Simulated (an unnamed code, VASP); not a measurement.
# InAgTe2 in VASP and in the unnamed code

INCAR

```
  ALGO = Normal
  EDIFF = 1E-7
  EDIFFG = -0.005
  ENCUT = 500
  GGA = PS
  GGA_COMPAT = False
  IBRION = 2
  ISIF = 3
  ISMEAR = 0
  KPAR = 4
  LASPH = True
  LCHARG = False
  LREAL = False
  LWAVE = False
  NELM = 120
  NELMIN = 4
  NSW = 70
  PREC = Accurate
  SIGMA = 0.1
```

Contents of KPOINTS:

```
k-points
0
Gamma
  8 8 8
```

Contents of POSCAR:

```
InAgTe2
1.0
   -3.2846811222      3.2846811222      6.4987725062
    3.2846811222     -3.2846811222      6.4987725062
    3.2846811222      3.2846811222     -6.4987725062
In Ag Te
2 2 4
Direct
    0.5000000000      0.5000000000      0.0000000000
    0.2500000000      0.7500000000      0.5000000000
    0.0000000000      0.0000000000      0.0000000000
    0.7500000000      0.2500000000      0.5000000000
    0.3750000000      0.3694267736      0.4944267736
    0.6305732264      0.1250000000      1.0055732264
    0.8750000000      0.8805732264      0.5055732264
    0.1194267736      0.6250000000     -0.0055732264
```

Input for the unnamed code:

```yaml
crystal:
  lattice:
    - [-3.2846811222, 3.2846811222, 6.4987725062]
    - [3.2846811222, -3.2846811222, 6.4987725062]
    - [3.2846811222, 3.2846811222, -6.4987725062]
  atoms:
    - { symbol: In, position: [0.5, 0.5, 0.0] }
    - { symbol: In, position: [0.25, 0.75, 0.5] }
    - { symbol: Ag, position: [0.0, 0.0, 0.0] }
    - { symbol: Ag, position: [0.75, 0.25, 0.5] }
    - { symbol: Te, position: [0.375, 0.3694267736, 0.4944267736] }
    - { symbol: Te, position: [0.6305732264, 0.125, 1.0055732264] }
    - { symbol: Te, position: [0.875, 0.8805732264, 0.5055732264] }
    - { symbol: Te, position: [0.1194267736, 0.625, -0.0055732264] }
basis:
  ecutwfc: 420
kpoints:
  mp_grid: { grid: [8, 8, 8] }
hamiltonian:
  xc: pbesol
scf:
  occupations: { method: gaussian, width: 0.1 }
output:
  forces: true
  stress: true
  eigenvalues: true
relax:
  adjacent_minimum: "off"
  f_tol: 0.005
  max_steps: 50
  cell: { stress_tol: 0.05 }
```

Alike in both runs: task relaxation of cell and atoms; functional PBEsol; k mesh 8 × 8 × 8; occupations gaussian, width 0.1 eV; no spin polarisation.

```csv
,VASP,unnamed code
version,VASP 6.6.1,unnamed code
potentials or method,"VASP PAW PBE potentials, release 64 (In_d, Ag, Te)","scalar-relativistic, plane waves, PAW"
plane-wave cutoff (eV),500,420
valence electrons in the cell,72,128
```

|  | VASP | unnamed code | unnamed code less VASP |
| --- | --- | --- | --- |
| gap on the k mesh at the Fermi level, each at its own relaxed structure (eV) | 0.08 | 0.08 | -0.001 |
| relaxed volume (Å³/atom) | 33.00 | 33.01 | +0.017 |
| relaxed length of the cell vector where the two differ most in proportion (Å) | 7.838 | 7.836 | -0.0018 |

VASP's potentials were made for PBE, not for PBEsol. VASP's potentials hold 72 valence electrons a cell and the unnamed code's 128, so a difference there can come from the potentials and not from the codes.

Neither program's run includes spin-orbit coupling.

How long it took:

- unnamed code: 201 s of wall time on 4 threads of an Intel Xeon at 2.7 GHz, started by `dft run input.yaml --threads 4 --pin off --max-ram 10240MiB --backend cpu --events-out ev --progress --plain --runs-dir out`.

Each time is that of a single run on a host shared with other jobs, which can slow it. The unnamed code's time covers its whole relaxation, of 5 steps. The unnamed code was a development build. These times show the scale of the cost.
